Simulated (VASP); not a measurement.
# Ge (P6_3/mmc) in VASP: relaxation of cell and atoms with PBEsol

Aim: the relaxation of cell and atoms of Ge with PBEsol.

Everything below comes from runs of VASP 6.6.1. Logs are shortened: lines on timing, memory, paths and dates and some standing lists are left out, and cuts for length are marked.

### Step 1. The cell of the first run

Symmetry: P6_3/mmc, No. 194, hexagonal system. The conventional cell has a = 2.985 Å, b = 2.985 Å, c = 4.735 Å, α = 90.00°, β = 90.00°, γ = 120.00°. Within 3.9 Å of Ge (site symmetry -6m2) lie 12 Ge at 2.93 to 2.98 Å.

This isn't the form of Ge at room conditions, which is diamond.

### Step 2. Relaxation of cell and atoms, PBEsol

Contents of INCAR:

```
SYSTEM = Ge
ALGO = Fast
EDIFF = 1E-6
EDIFFG = -0.01
ENCUT = 600
GGA = PS
IBRION = 2
ISIF = 3
ISMEAR = 0
LASPH = .True.
LCHARG = .False.
LREAL = .False.
LWAVE = .False.
NELM = 60
NSW = 80
PREC = Accurate
SIGMA = 0.1
```

Contents of KPOINTS:

```
k-points
0
Gamma
  18 18 10
  0 0 0
```

Contents of POSCAR:

```
Ge
1.0
    2.9845843578      0.0000000000      0.0000000000
   -1.4922921789      2.5847258736      0.0000000000
    0.0000000000      0.0000000000      4.7345301450
Ge
2
Direct
    0.3333333333      0.6666666667      0.2500000000
    0.6666666667      0.3333333333      0.7500000000
```

Potentials or basis: VASP PAW PBE potentials, release 64 (Ge_d).

Command:

```bash
$ cat potpaw_PBE.64/Ge_d/POTCAR > POTCAR
$ mpirun -np 1 vasp_std > vasp.out
```

OUTCAR:

```text
SYSTEM = Ge
   EDIFF = 1E-6
   EDIFFG = -0.01
   ENCUT = 600
   GGA = PS
   IBRION = 2
   ISIF = 3
   ISMEAR = 0
   LASPH = .True.
   LREAL = .False.
   NELM = 60
   NSW = 80
   PREC = Accurate

 ion  position               nearest neighbor table
   1  0.333  0.667  0.250-
   2  0.667  0.333  0.750-

  LATTYP: Found a hexagonal cell.
 ALAT       =     2.9845843578
 C/A-ratio  =     1.5863281373

  Lattice vectors:

 A1 = (   2.9845843578,   0.0000000000,   0.0000000000)
 A2 = (  -1.4922921789,   2.5847258736,   0.0000000000)
 A3 = (   0.0000000000,   0.0000000000,   4.7345301450)

Analysis of symmetry for initial positions (statically):
=====================================================================
 Subroutine PRICEL returns:
 Original cell was already a primitive cell.

 Routine SETGRP: Setting up the symmetry group for a
 hexagonal supercell.

 Subroutine GETGRP returns: Found 24 space group operations
 (whereof 12 operations were pure point group operations)
 out of a pool of 24 trial point group operations.

The static configuration has the point symmetry D_3d.
 The point group associated with its full space group is D_6h.

Analysis of symmetry for dynamics (positions and initial velocities):
=====================================================================
 Subroutine PRICEL returns:
 Original cell was already a primitive cell.

 Routine SETGRP: Setting up the symmetry group for a
 hexagonal supercell.

 Subroutine GETGRP returns: Found 24 space group operations
 (whereof 12 operations were pure point group operations)
 out of a pool of 24 trial point group operations.

The dynamic configuration has the point symmetry D_3d.
 The point group associated with its full space group is D_6h.

 Subroutine INISYM returns: Found 24 space group operations
 (whereof 12 operations are pure point group operations),
 and found     1 'primitive' translations

----------------------------------------------------------------------------------------

                                     Primitive cell

  volume of cell :      36.5237

  direct lattice vectors                    reciprocal lattice vectors
     2.984584358  0.000000000  0.000000000     0.335055029  0.193444111  0.000000000
    -1.492292179  2.584725874  0.000000000     0.000000000  0.386888223  0.000000000
     0.000000000  0.000000000  4.734530145     0.000000000  0.000000000  0.211214201

  length of vectors
     2.984584358  2.984584358  4.734530145     0.386888223  0.386888223  0.211214201

  position of ions in fractional coordinates (direct lattice)
     0.333333333  0.666666667  0.250000000
     0.666666667  0.333333333  0.750000000

  ion indices of the primitive-cell ions
   primitive index   ion index
                 1           1
                 2           2

----------------------------------------------------------------------------------------

 KPOINTS: k-points

Automatic generation of k-mesh.
 Grid dimensions read from file:
 generate k-points for:   18   18   10

 Generating k-lattice:

  Cartesian coordinates                     Fractional coordinates (reciprocal lattice)
     0.018614168  0.010746895  0.000000000     0.055555556  0.000000000  0.000000000
     0.000000000  0.021493790  0.000000000     0.000000000  0.055555556  0.000000000
     0.000000000  0.000000000  0.021121420     0.000000000  0.000000000  0.100000000

  Length of vectors
     0.021493790  0.021493790  0.021121420

  Shift w.r.t. Gamma in fractional coordinates (k-lattice)
     0.000000000  0.000000000  0.000000000

 Subroutine IBZKPT returns following result:
 ===========================================

 Found    222 irreducible k-points:

 Following reciprocal coordinates:
            Coordinates               Weight
  0.000000  0.000000  0.000000      1.000000
  0.055556  0.000000  0.000000      6.000000
  0.111111  0.000000  0.000000      6.000000
  0.166667  0.000000  0.000000      6.000000
  0.222222  0.000000  0.000000      6.000000
  0.277778  0.000000  0.000000      6.000000
[... 16 lines left out ...]
  0.333333  0.111111  0.000000     12.000000
  0.388889  0.111111  0.000000     12.000000
 [... further k-points ...]
   k-points           NKPTS =    222   k-points in BZ     NKDIM =    222   number of bands    NBANDS=     18
   number of dos      NEDOS =    301   number of ions     NIONS =      2
   total plane-waves  NPLWV =  23040
   dimension x,y,z NGX =    24 NGY =   24 NGZ =   40
   dimension x,y,z NGXF=    48 NGYF=   48 NGZF=   80
   ions per type =               2
   NGX,Y,Z   is equivalent  to a cutoff of  13.37, 13.37, 14.05 a.u.
   NGXF,Y,Z  is equivalent  to a cutoff of  26.74, 26.74, 28.09 a.u.
 SYSTEM =  Ge
   PREC   = accura    normal or accurate (medium, high low for compatibility)
   ISTART =      0    job   : 0-new  1-cont  2-samecut
   ICHARG =      2    charge: 1-file 2-atom 10-const
   ISPIN  =      1    spin polarized calculation?
   LNONCOLLINEAR =      F non collinear calculations
   LSORBIT =      F    spin-orbit coupling
   LASPH  =      T    aspherical Exc in radial PAW
   ENCUT  =  600.0 eV  44.10 Ry    6.64 a.u.   5.96  5.96  9.46*2*pi/ulx,y,z
   NELM   =     60;   NELMIN=  2; NELMDL= -5     # of ELM steps
   EDIFF  = 0.1E-05   stopping-criterion for ELM
   LREAL  =      F    real-space projection
   EDIFFG = -.1E-01   stopping-criterion for IOM
   NSW    =     80    number of steps for IOM
   IBRION =      2    ionic relax: 0-MD 1-quasi-New 2-CG
   NFREE  =      1    steps in history (QN), initial steepest desc. (CG)
   ISIF   =      3    stress and relaxation
   ISYM   =      2    0-nonsym 1-usesym 2-fastsym
   POTIM  = 0.5000    time-step for ionic-motion
   TEBEG  =    0.0;   TEEND  =   0.0 temperature during run
   PSTRESS=    0.0 pullay stress
   NELECT =      28.0000    total number of electrons
   NUPDOWN=      -1.0000    fix difference up-down
   EMIN   =  10.00;   EMAX   =-10.00  energy-range for DOS
   EFERMI =   0.00;   METHOD = LEGACY
   ISMEAR =     0;   SIGMA  =   0.10  broadening in eV -4-tet -1-fermi 0-gaus
   EFERMI_NEDOS =   21; number of points for ismear=-14 and -15
   IALGO  =     68    algorithm
   IMIX   =      4    mixing-type and parameters
     AMIX     =   0.40;   BMIX     =  1.00
     AMIX_MAG =   1.60;   BMIX_MAG =  1.00
  volume/ion in A,a.u.               =      18.26       123.24
  Fermi-wavevector in a.u.,A,eV,Ry     =   1.498313  2.831400 30.544272  2.244941
  Thomas-Fermi vector in A             =   2.610088
   LORBIT       =      0    0 simple, 1 ext, 2 COOP (PROOUT), +10 PAW based schemes
   GGA     = PS    functional components
   LHFCALC =     F    Hartree Fock is set to
   AEXX    =    0.0000 exact exchange contribution
   IVDW    =     0    specifies the selected vdW correction
   LEPSILON=     F    determine dielectric tensor
   LRPA    =     F    only Hartree local field effects (RPA)
 conjugate gradient relaxation of ions
 non-spin polarized calculation
 RMM-DIIS sequential band-by-band and
 Gauss-broadening in eV      SIGMA  =   0.10
  energy-cutoff  :      600.00
  volume of cell :       36.52
 maximum number of plane-waves:      1239
 NGX is ok and might be reduce to    24
   NGX = 11   NGY = 11   NGZ = 19

--------------------------------------- Ionic step        1  -------------------------------------------

 number of electron      27.9999996 magnetization

 Free energy of the ion-electron system (eV)
  ---------------------------------------------------
  ext. energy  EPLUGINS =         0.00000000
  ---------------------------------------------------
  free energy    TOTEN  =        -9.31778481 eV

  energy without entropy =       -9.31219068  energy(sigma->0) =       -9.31498774

------------------------ aborting loop because EDIFF is reached ----------------------------------------

  FORCE on cell =-STRESS in cart. coord.  units (eV):
  Direction    XX          YY          ZZ          XY          YZ          ZX
  --------------------------------------------------------------------------------------
  -------------------------------------------------------------------------------------
  Total        0.2443416      0.2443416      0.2806116      0.0000000      0.0000000     -0.0000000
  in kB       10.7184691     10.7184691     12.3095157      0.0000000      0.0000000     -0.0000000
  external PRESSURE =      11.2488179 kB  Pullay stress =       0.0000000 kB
[... 89 lines left out ...]
  FREE ENERGIE OF THE ION-ELECTRON SYSTEM (eV)
  ---------------------------------------------------
  free  energy   TOTEN  =        -9.3180441476 eV

  energy  without entropy=       -9.3123481492  energy(sigma->0) =       -9.31519615

[... ionic steps 4 to 52 ...]

--------------------------------------- Ionic step       53  -------------------------------------------

 number of electron      27.9999969 magnetization

------------------------ aborting loop because EDIFF is reached ----------------------------------------

  FORCE on cell =-STRESS in cart. coord.  units (eV):
  Direction    XX          YY          ZZ          XY          YZ          ZX
  --------------------------------------------------------------------------------------
  -------------------------------------------------------------------------------------
  Total        0.0110827      0.0110827      0.0268786     -0.0000000      0.0000000      0.0000000
  in kB        0.4827679      0.4827679      1.1708464     -0.0000000      0.0000000      0.0000000
  external PRESSURE =       0.7121274 kB  Pullay stress =       0.0000000 kB
[... 57 lines left out ...]
  energy  without entropy=       -9.3208605963  energy(sigma->0) =       -9.32304038

--------------------------------------- Ionic step       55  -------------------------------------------

 number of electron      27.9999969 magnetization

 Free energy of the ion-electron system (eV)
  ---------------------------------------------------
  ext. energy  EPLUGINS =         0.00000000
  ---------------------------------------------------
  free energy    TOTEN  =        -9.32521687 eV

  energy without entropy =       -9.32084667  energy(sigma->0) =       -9.32303177

 E-fermi :   6.9403     XC(G=0): -11.5647

 val. band max:        6.9401344321   @ k =   0.3333   0.2222   0.4000
 cond. band min:       6.9490282570   @ k =   0.3333   0.0556   0.2000
 fundamental gap:      0.0088938249
 Fermi energy:         6.9402573983

 k-point     1 :       0.0000    0.0000    0.0000
  band No.  band energies     occupation
      1     -17.7411      2.00000
      2     -17.7363      2.00000
      3     -17.7271      2.00000
      4     -17.7271      2.00000
      5     -17.7205      2.00000
      6     -17.7205      2.00000
[... 10 lines left out ...]
     17      16.3527      0.00000
     18      16.3527      0.00000
[... 466 lines left out ...]
      2     -17.7443      2.00000
      3     -17.7335      2.00000
      4     -17.7107      2.00000
      5     -17.6862      2.00000
      6     -17.6733      2.00000
[... 10 lines left out ...]
     17       8.9879      0.00000
     18      12.2483      0.00000

 [... further k-points ...]

------------------------ aborting loop because EDIFF is reached ----------------------------------------

  FORCE on cell =-STRESS in cart. coord.  units (eV):
  Direction    XX          YY          ZZ          XY          YZ          ZX
  --------------------------------------------------------------------------------------
  -------------------------------------------------------------------------------------
  Total       -0.0062306     -0.0062306      0.0104357      0.0000000      0.0000000      0.0000000
  in kB       -0.2713615     -0.2713615      0.4545064      0.0000000      0.0000000      0.0000000
  external PRESSURE =      -0.0294056 kB  Pullay stress =       0.0000000 kB
[... 17 lines left out ...]
  FREE ENERGIE OF THE ION-ELECTRON SYSTEM (eV)
  ---------------------------------------------------
  free  energy   TOTEN  =        -9.3252168722 eV

  energy  without entropy=       -9.3208466656  energy(sigma->0) =       -9.32303177

 reached required accuracy - stopping structural energy minimisation
```

It took 21 min on 1 thread of Intel Xeon 6975P-C (Granite Rapids), shared host; peak memory 0.29 GiB.

What came out:

```
Free energy                           : -9.3252 eV
Relaxed volume                        : 18.39 Å³/atom
Relaxed cell                          : a = 2.915 Å, b = 2.915 Å, c = 5.000 Å, α = 90.00°, β = 90.00°, γ = 120.00°
Space group after relaxing (to 0.1 Å) : P6_3/mmc (No. 194)
Energy gained by relaxing             : 3.7 meV/atom
Ionic steps                           : 55
Pressure after relaxing               : 0.0 GPa
Band gap on the k mesh                : zero (bands 14 and 15 overlap by 10.65 eV)
```

The path:
| step | energy change (eV) | largest force (eV/Å) | pressure (GPa) | volume (Å³) |
| --- | --- | --- | --- | --- |
| 1 | 0.0000 | 0.0000 | 1.12 | 36.52 |
| 3 | -0.0003 | 0.0000 | -0.01 | 36.75 |
| 5 | -0.0002 | 0.0000 | 0.32 | 36.63 |
| 7 | -0.0003 | 0.0000 | -0.18 | 36.73 |
| 9 | -0.0003 | 0.0000 | 0.15 | 36.70 |
| 11 | -0.0003 | 0.0000 | -0.14 | 36.71 |
| 13 | -0.0003 | 0.0000 | 0.06 | 36.71 |
| 15 | -0.0003 | 0.0000 | 0.09 | 36.71 |
| 17 | -0.0005 | 0.0000 | 0.10 | 36.71 |
| 19 | -0.0013 | 0.0000 | -0.05 | 36.70 |
| 21 | 0.0046 | 0.0000 | 0.92 | 36.53 |
| 23 | -0.0069 | 0.0000 | 0.42 | 36.61 |
| 25 | -0.0072 | 0.0000 | 0.34 | 36.62 |
| 27 | -0.0072 | 0.0000 | 0.32 | 36.65 |
| 29 | -0.0073 | 0.0000 | 0.20 | 36.65 |
| 31 | -0.0073 | 0.0000 | 0.35 | 36.66 |
| 33 | -0.0073 | 0.0000 | 0.13 | 36.69 |
| 35 | -0.0073 | 0.0000 | 0.14 | 36.68 |
| 37 | -0.0073 | 0.0000 | 0.31 | 36.69 |
| 39 | -0.0074 | 0.0000 | 0.08 | 36.72 |
| 41 | -0.0074 | 0.0000 | 0.18 | 36.74 |
| 43 | -0.0074 | 0.0000 | 0.22 | 36.74 |
| 45 | -0.0074 | 0.0000 | 0.06 | 36.75 |
| 47 | -0.0074 | 0.0000 | 0.13 | 36.75 |
| 49 | -0.0074 | 0.0000 | 0.03 | 36.77 |
| 51 | -0.0074 | 0.0000 | 0.16 | 36.77 |
| 53 | -0.0074 | 0.0000 | 0.07 | 36.78 |
| 55 | -0.0074 | 0.0000 | 0.00 | 36.79 |

Final structure:
```
Ge
1.0
     2.91473    0.00000    0.00000
    -1.45737    2.52423    0.00000
     0.00000    0.00000    4.99994
Ge
2
Direct
  0.33333 0.66667 0.25000
  0.66667 0.33333 0.75000
```

Levels at points of the mesh, in eV from the Fermi level:
| k point | band 12 | band 13 | band 14 | band 15 | band 16 | band 17 |
| --- | --- | --- | --- | --- | --- | --- |
| (0.00, 0.00, 0.00) | -8.55 | -5.86 | 7.66 | 7.66 | 8.30 | 9.41 |
| (0.50, 0.00, 0.00) | -6.96 | -2.96 | -2.12 | -0.91 | 1.28 | 3.19 |
| (0.00, 0.00, 0.50) | -11.94 | 0.44 | 0.44 | 8.59 | 8.59 | 8.59 |
| (0.50, 0.00, 0.50) | -6.89 | -5.01 | -5.01 | 4.32 | 4.32 | 4.61 |

Caveat: the PAW data sets were made with another functional, which shifts forces and pressure a little.
